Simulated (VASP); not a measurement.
A run of VASP 6.6.1:

File INCAR:

```
SYSTEM = TaS2
PREC = Accurate ; ENCUT = 400
EDIFF = 1E-6 ; ISMEAR = 0
SIGMA = 0.1 ; LREAL = .False.
LASPH = .True. ; NELM = 120
ALGO = Normal ; ISIF = 2
LWAVE = .False. ; LCHARG = .False.
LDIPOL = .True. ; IDIPOL = 3
DIPOL = 0.5 0.5 0.500 ; GGA = PE
IVDW = 12 ; NBANDS = 18
GGA_COMPAT = .False. ; NELMDL = -8
```

KPOINTS

```
regular mesh
0
Gamma
  15 15 1
  0 0 0
```

The input POSCAR:

```
TaS2
1.0
    3.3440000000      0.0000000000      0.0000000000
   -1.6720000000      2.8959889503      0.0000000000
    0.0000000000      0.0000000000     32.1803051422
S Ta
2 1
Direct
    0.6666666667      0.3333333333      0.4528904405
    0.3333333333      0.6666666667      0.5471095595
    0.0000000000      0.0000000000      0.5000000000
```

Potentials or basis: VASP PAW PBE potentials, release 64 (S, Ta_pv).

The run is started by

```sh
$ cat potpaw_PBE.64/S/POTCAR potpaw_PBE.64/Ta_pv/POTCAR > POTCAR
$ mpirun -np 1 vasp_std > vasp.out
```

Hardware: 1 thread of Intel Xeon 8481C, with other jobs on the host.

Task: Estimate the wall time of this run.

Result: Wall time 2.7 min on 1 thread of Intel Xeon 8481C, with other jobs on the host, peak memory 0.39 GiB. Counts: scf iterations 25, k points 27.
